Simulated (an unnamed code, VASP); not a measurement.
## Al2O3: VASP beside the unnamed code

```
Al O
1.0
     2.39880    1.38495    4.46271
    -2.39880    1.38495    4.46271
     0.00000   -2.76990    4.46271
Al O
4 6
Direct
  0.00000 0.00000 0.00000
  0.50000 0.50000 0.50000
  0.30680 0.30680 0.30680
  0.69320 0.69320 0.69320
  0.89203 0.60396 0.27964
  0.60396 0.27964 0.89203
  0.27964 0.89203 0.60396
  0.10797 0.39604 0.72036
  0.72036 0.10797 0.39604
  0.39604 0.72036 0.10797
```

Alike in both runs: task relaxation of the atoms; functional PBEsol; k mesh 3 × 3 × 3; no spin polarisation.

```csv
,VASP,unnamed code
version,VASP 6.6.1,unnamed code
potentials or method,"VASP PAW PBE potentials, release 64 (Al, O), cutoff 520 eV","plane waves, PAW"
occupations,"gaussian, width 0.01 eV",fixed
valence electrons in the cell,48,48
```

The unnamed code gave:

* gap on the k mesh at the Fermi level, each at its own relaxed structure (eV): 5.96

Question: Which values does VASP return?

Answer: gap on the k mesh at the Fermi level, each at its own relaxed structure (eV): 5.97.

VASP's potentials were made for PBE, not for PBEsol.

The k mesh is coarse, so the values compare programs but aren't converged.
